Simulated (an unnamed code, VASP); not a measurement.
## TiSi2 in VASP and in the unnamed code

```
CELL_PARAMETERS angstrom
1.79811 -6.87324 0.00000
1.79811 6.87324 0.00000
0.00000 0.00000 3.48313
ATOMIC_POSITIONS crystal
Ti 0.89682 0.10318 0.75000
Ti 0.10318 0.89682 0.25000
Si 0.55915 0.44085 0.75000
Si 0.44085 0.55915 0.25000
Si 0.24983 0.75017 0.75000
Si 0.75017 0.24983 0.25000
```

Alike in both runs: task single point; functional PBE; k mesh 16 × 16 × 14; occupations gaussian, width 0.15 eV; no spin polarisation.

|  | VASP | unnamed code |
| --- | --- | --- |
| version | VASP 6.6.1 | unnamed code |
| potentials or method | VASP PAW PBE potentials, release 64 (Ti_sv, Si) | scalar-relativistic, plane waves, PAW |
| plane-wave cutoff (eV) | 520 | 420 |
| valence electrons in the cell | 40 | 40 |

|  | VASP | unnamed code | unnamed code less VASP |
| --- | --- | --- | --- |
| gap on the k mesh at the Fermi level (eV) | none | none | - |
| pressure (GPa) | 0.9 | 0.9 | +0.01 |
| traceless stress, the component that is largest in VASP (GPa) | 5.38 | 5.38 | +0.004 |
| rms of the force components (eV/Å) | 0.050 | 0.050 | +0.0009 |

Atom by atom the forces differ by 0.004 eV/Å (rms over components). A gap of «none» marks a metal or a gap that the smearing closes.

Run times:

|  | VASP | unnamed code |
| --- | --- | --- |
| wall time | not given | 37 s |
| run on | 1 core | 1 thread |
| processor | Intel Xeon 6975P-C (Granite Rapids) | AMD EPYC 9R45 (Zen 5) |
| launch command | `mpirun -np 1 vasp_std > vasp.out` | `dft run input.yaml --threads 1 --pin off --max-ram 2560MiB --backend cpu --events-out ev --progress --plain --runs-dir out` |

Each run was timed once on a shared host, so it is rough. A time includes anything else that the run computed. The unnamed code was a development build.
